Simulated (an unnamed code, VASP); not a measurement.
C: VASP beside the unnamed code

INCAR

```
PREC = Accurate
ENCUT = 520
EDIFF = 1E-6
ISMEAR = 0
SIGMA = 0.05
LREAL = F
LASPH = T
NELM = 60
ALGO = Normal
ISIF = 2
LWAVE = F
LCHARG = T
GGA = CA
LELF = T
LVHAR = T
NBANDS = 11
```

File KPOINTS:

```
regular mesh
0
Gamma
  12 12 12
```

POSCAR

```
C
1.0
    1.2280263465      0.7090013417      3.3470108394
   -1.2280263465      0.7090013417      3.3470108394
    0.0000000000     -1.4180026834      3.3470108394
C
2
Direct
    0.1257586468      0.2121297719      0.2437437978
    0.8360000000      0.8360000000      0.8360000000
```

Input for the unnamed code:

```yaml
crystal:
  lattice:
    - [1.2280263465, 0.7090013417, 3.3470108394]
    - [-1.2280263465, 0.7090013417, 3.3470108394]
    - [0.0, -1.4180026834, 3.3470108394]
  atoms:
    - { symbol: C, position: [0.1257586468, 0.2121297719, 0.2437437978] }
    - { symbol: C, position: [0.836, 0.836, 0.836] }
basis:
  ecutwfc: 420
kpoints:
  mp_grid: { grid: [12, 12, 12] }
hamiltonian:
  xc: lda
scf:
  occupations: { method: gaussian, width: 0.05 }
output:
  forces: true
  stress: true
  eigenvalues: true
```

Alike in both runs: task single point; functional LDA; k mesh 12 × 12 × 12; occupations gaussian, width 0.05 eV; no spin polarisation.

```csv
,VASP,unnamed code
version,VASP 6.6.1,unnamed code
potentials or method,"VASP PAW LDA potentials, release 64 (C)","scalar-relativistic, plane waves, PAW"
plane-wave cutoff (eV),520,420
valence electrons in the cell,8,8
```

```tsv
	VASP	unnamed code	unnamed code less VASP
gap on the k mesh at the Fermi level (eV)	none	none	-
pressure (GPa)	1.1	0.4	-0.67
traceless stress, the component that is largest in VASP (GPa)	14.54	14.09	-0.453
rms of the force components (eV/Å)	4.160	4.166	+0.0065
```

LDA's correlation is that of Perdew and Zunger in VASP and of Perdew and Wang (1992) in the unnamed code. Atom by atom the forces differ by 0.012 eV/Å (rms over components). A gap of «none» marks a metal or a gap that the smearing closes.

Run times:

- unnamed code: 21 s of wall time on 1 thread of an Intel Xeon at 2.5 GHz (Skylake/Cascade Lake), started by `dft run input.yaml --threads 1 --pin off --max-ram 2560MiB --backend cpu --events-out ev --progress --plain --runs-dir out`.

Each time is that of a single run on a host shared with other jobs, which can slow it. A time includes anything else that the run computed. The unnamed code was a development build.
